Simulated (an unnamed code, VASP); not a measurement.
**Two plane-wave programs on ZrS2**

File INCAR:

```
ALGO = Normal
EDIFF = 1E-6
ENCUT = 500
GGA = PE
GGA_COMPAT = False
ISIF = 2
ISMEAR = 1
LASPH = True
LCHARG = False
LREAL = False
LWAVE = False
NBANDS = 19
NELM = 120
PREC = Accurate
SIGMA = 0.01
```

KPOINTS

```
k-points
0
Gamma
  6 6 4
```

Contents of POSCAR:

```
ZrS2
1.0
    3.6913830000      0.0000000000      0.0000000000
   -1.8456910000      3.1968310000      0.0000000000
    0.0000000000      0.0000000000      6.0410770000
Zr S
1 2
Direct
    0.0000000000      0.0000000000      0.0000000000
    0.6666666667      0.3333333333      0.7620900000
    0.3333333333      0.6666666667      0.2379100000
```

Input for the unnamed code:

```yaml
crystal:
  lattice:
    - [3.691383, 0.0, 0.0]
    - [-1.845691, 3.196831, 0.0]
    - [0.0, 0.0, 6.041077]
  atoms:
    - { symbol: Zr, position: [0.0, 0.0, 0.0] }
    - { symbol: S, position: [0.6666666666666666, 0.3333333333333333, 0.76209] }
    - { symbol: S, position: [0.3333333333333333, 0.6666666666666666, 0.23791] }
kpoints:
  mp_grid:
    grid: [6, 6, 4]
hamiltonian:
  xc: pbe
  pseudopotentials:
    kind: paw
scf:
  occupations:
    method: cold
    width: 0.01
output:
  forces: true
  stress: true
  eigenvalues: true
```

Alike in both runs: task single point; functional PBE; k mesh 6 × 6 × 4; no spin polarisation.

|  | VASP | unnamed code |
| --- | --- | --- |
| version | VASP 6.6.1 | unnamed code |
| potentials or method | VASP PAW PBE potentials, release 64 (Zr_sv, S), cutoff 500 eV | plane waves, PAW |
| occupations | methfessel-paxton of order 1, width 0.01 eV | cold, width 0.01 eV |
| valence electrons in the cell | 24 | 24 |

|  | VASP | unnamed code | unnamed code less VASP |
| --- | --- | --- | --- |
| gap on the k mesh at the Fermi level (eV) | 1.07 | 1.07 | -0.003 |
| pressure (GPa) | 0.5 | 0.5 | +0.03 |
| traceless stress, the component that is largest in VASP (GPa) | 0.65 | 0.61 | -0.031 |
| rms of the force components (eV/Å) | 0.021 | 0.018 | -0.0032 |

Atom by atom the forces differ by 0.003 eV/Å (rms over components).
